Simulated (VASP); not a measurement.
# RaH2 (I4/mmm) in VASP: settings compared, part 2 of 2

VASP 6.6.1. The steps go on from the part before.

**4. Single point, LDA**

This run uses another cell than the first one, of 23.44 Å³/atom.

Input file INCAR:

```
PREC     = Accurate       # precision mode
ENCUT    = 500            # plane-wave cutoff, eV
EDIFF    = 1E-6           # SCF threshold, eV
ISMEAR   = 0              # smearing method
SIGMA    = 0.05           # smearing width, eV
LREAL    = F              # projectors in reciprocal space
LASPH    = T              # aspherical terms in the spheres
NELM     = 120            # most SCF steps
ALGO     = Normal         # electronic algorithm
ISIF     = 2              # what is computed and relaxed
LWAVE    = F              # write WAVECAR
LCHARG   = T              # write CHGCAR
LELF     = T              # ELF
LVHAR    = T            
NBANDS   = 13             # bands
GGA_COMPAT= F
```

Input file KPOINTS:

```
Automatic mesh
0
Gamma
  8 8 8
```

Input file POSCAR:

```
RaH2
1.0
   -2.3180223969      2.3180223969      3.2720006532
    2.3180223969     -2.3180223969      3.2720006532
    2.3180223969      2.3180223969     -3.2720006532
Ra H
1 2
Direct
    0.0000000000      0.0000000000      0.0000000000
    0.7500000000      0.2500000000      0.5000000000
    0.2500000000      0.7500000000      0.5000000000
```

Potentials or basis: VASP PAW LDA potentials, release 64 (Ra_sv, H).

Command:

```bash
> cat potpaw_LDA.64/Ra_sv/POTCAR potpaw_LDA.64/H/POTCAR > POTCAR
> mpirun -np 1 vasp_std > vasp.out
```

Run time: 1.7 min. Hardware: 1 thread of Intel Xeon 8259CL, shared host; peak memory 0.22 GiB.

It converged, with:

* Free energy: -9.7871 eV
* Pressure: -1.9 GPa
* Band gap on the k mesh: 1.18 eV (least direct gap 1.46 eV)

Levels at points of the mesh, in eV from the valence-band top:
```
           k point  band 3  band 4  band 5  band 6  band 7  band 8  band 9  band 10
(0.00, 0.00, 0.00)  -10.02  -10.02   -3.49    0.00    3.74    3.74    3.75     5.91
(0.50, 0.00, 0.00)  -10.10  -10.10   -2.22   -0.26    3.73    3.74    4.64     6.68
(0.50, 0.50, 0.00)  -10.24  -10.24   -1.65   -0.28    1.18    6.52    6.53     7.47
(0.50, 0.50, 0.50)  -10.24  -10.24   -1.66   -0.27    1.19    6.52    6.52     7.47
```

Caveat: spin-orbit coupling is left out, which moves the levels of the heavy elements. A k mesh can miss the band edges.

**5. Single point, PBE (23.91 Å³/atom)**

This run uses another cell than the first one, of 23.91 Å³/atom.

Input file INCAR:

```
SYSTEM = RaH2
  PREC = Accurate
  ENCUT = 500
  EDIFF = 1E-6
  ISMEAR = 0
  SIGMA = 0.05
  LREAL = .False.
  LASPH = .True.
  NELM = 120
  ALGO = Normal
  ISIF = 2
  LWAVE = .False.
  LCHARG = .False.
  GGA = PE
  NBANDS = 13
  GGA_COMPAT = .False.
```

Input file KPOINTS:

```
regular mesh
0
Gamma
  8 8 8
  0 0 0
```

Input file POSCAR:

```
RaH2
1.0
   -2.3333739860      2.3333739860      3.2936701632
    2.3333739860     -2.3333739860      3.2936701632
    2.3333739860      2.3333739860     -3.2936701632
Ra H
1 2
Direct
    0.0000000000      0.0000000000      0.0000000000
    0.7500000000      0.2500000000      0.5000000000
    0.2500000000      0.7500000000      0.5000000000
```

Potentials or basis: VASP PAW PBE potentials, release 64 (Ra_sv, H).

Command:

```bash
> cat potpaw_PBE.64/Ra_sv/POTCAR potpaw_PBE.64/H/POTCAR > POTCAR
> mpirun -np 1 vasp_std > vasp.out
```

It took 2.3 min on 1 thread of Intel Xeon 8259CL, shared host; peak memory 0.25 GiB.

The run converged. Its results:

* Free energy: -9.2400 eV
* Pressure: -0.6 GPa
* Band gap on the k mesh: 1.64 eV (least direct gap 1.94 eV)

Levels at points of the mesh, in eV from the valence-band top:
```csv
k point,band 4,band 5,band 6,band 7,band 8,band 9
"(0.00, 0.00, 0.00)",-9.98,-3.26,0.00,4.02,4.02,4.03
"(0.50, 0.00, 0.00)",-10.06,-2.06,-0.27,4.05,4.06,5.08
"(0.50, 0.50, 0.00)",-10.18,-1.53,-0.30,1.64,6.79,6.80
"(0.50, 0.50, 0.50)",-10.18,-1.54,-0.30,1.64,6.79,6.79
```

Caveat: spin-orbit coupling is left out, which moves the levels of the heavy elements. A k mesh can miss the band edges.

**6. Single point, PBE (24.38 Å³/atom)**

This run uses another cell than the first one, of 24.38 Å³/atom.

Input file INCAR:

```
PREC = Accurate
ENCUT = 500
EDIFF = 1E-6
ISMEAR = 0
SIGMA = 0.05
LREAL = False
LASPH = True
NELM = 120
ALGO = Normal
ISIF = 2
LWAVE = False
LCHARG = False
GGA = PE
NBANDS = 13
GGA_COMPAT = False
```

Input file KPOINTS:

```
Automatic mesh
0
Gamma
  8 8 8
```

Input file POSCAR:

```
RaH2
1.0
   -2.3485261897      2.3485261897      3.3150582311
    2.3485261897     -2.3485261897      3.3150582311
    2.3485261897      2.3485261897     -3.3150582311
Ra H
1 2
Direct
    0.0000000000      0.0000000000      0.0000000000
    0.7500000000      0.2500000000      0.5000000000
    0.2500000000      0.7500000000      0.5000000000
```

Potentials or basis: VASP PAW PBE potentials, release 64 (Ra_sv, H).

Command:

```bash
> cat potpaw_PBE.64/Ra_sv/POTCAR potpaw_PBE.64/H/POTCAR > POTCAR
> mpirun -np 1 vasp_std > vasp.out
```

It took 2 min on 1 thread of Intel Xeon 8259CL, shared host; peak memory 0.25 GiB.

The run converged. Its results:

| Property | Result |
| --- | --- |
| Free energy | -9.2337 eV |
| Pressure | -1.0 GPa |
| Band gap on the k mesh | 1.65 eV (least direct gap 2.00 eV) |

Levels at points of the mesh, in eV from the valence-band top:
| k point | band 2 | band 3 | band 4 | band 5 | band 6 | band 7 | band 8 | band 9 | band 10 | band 11 |
| --- | --- | --- | --- | --- | --- | --- | --- | --- | --- | --- |
| (0.00, 0.00, 0.00) | -10.05 | -10.05 | -10.05 | -3.22 | 0.00 | 3.99 | 3.99 | 4.00 | 6.08 | 6.10 |
| (0.50, 0.00, 0.00) | -10.64 | -10.12 | -10.12 | -2.04 | -0.31 | 4.02 | 4.03 | 5.05 | 6.73 | 7.37 |
| (0.50, 0.50, 0.00) | -10.64 | -10.24 | -10.23 | -1.51 | -0.35 | 1.65 | 6.72 | 6.73 | 7.53 | 7.64 |
| (0.50, 0.50, 0.50) | -10.64 | -10.24 | -10.24 | -1.51 | -0.34 | 1.65 | 6.72 | 6.72 | 7.53 | 7.64 |

Caveat: spin-orbit coupling is left out, which moves the levels of the heavy elements. A k mesh can miss the band edges.

**7. Summary**

```csv
level,potentials or basis,cell,gap on the mesh (eV),pressure (GPa)
PBE,"VASP PAW PBE potentials, release 64 (Ra_sv, H)","a = 4.601 Å, angles 119.9, 119.9, 90.1°, 3 atoms",1.61,0.4
PBEsol,"VASP PAW PBE potentials, release 64 (Ra_sv, H)","a = 4.632 Å, angles 119.9, 119.9, 90.1°, 3 atoms",1.37,-1.2
LDA,"VASP PAW LDA potentials, release 64 (Ra_sv, H)","a = 4.632 Å, angles 119.9, 119.9, 90.1°, 3 atoms",1.18,-1.9
PBE,"VASP PAW PBE potentials, release 64 (Ra_sv, H)","a = 4.662 Å, angles 119.9, 119.9, 90.1°, 3 atoms",1.64,-0.6
PBE,"VASP PAW PBE potentials, release 64 (Ra_sv, H)","a = 4.693 Å, angles 119.9, 119.9, 90.1°, 3 atoms",1.65,-1.0
```

Alike in all rows: task single point; no spin polarisation; k mesh 8 × 8 × 8; cutoff (eV) 500; smearing gaussian 0.05 eV.

Caveats: spin-orbit coupling is left out, which moves the levels of the heavy elements; the PAW data sets were made with another functional, which shifts forces and pressure a little (at least some runs).

Total energies depend on the potentials used, so only differences within one code and one set of settings carry meaning.
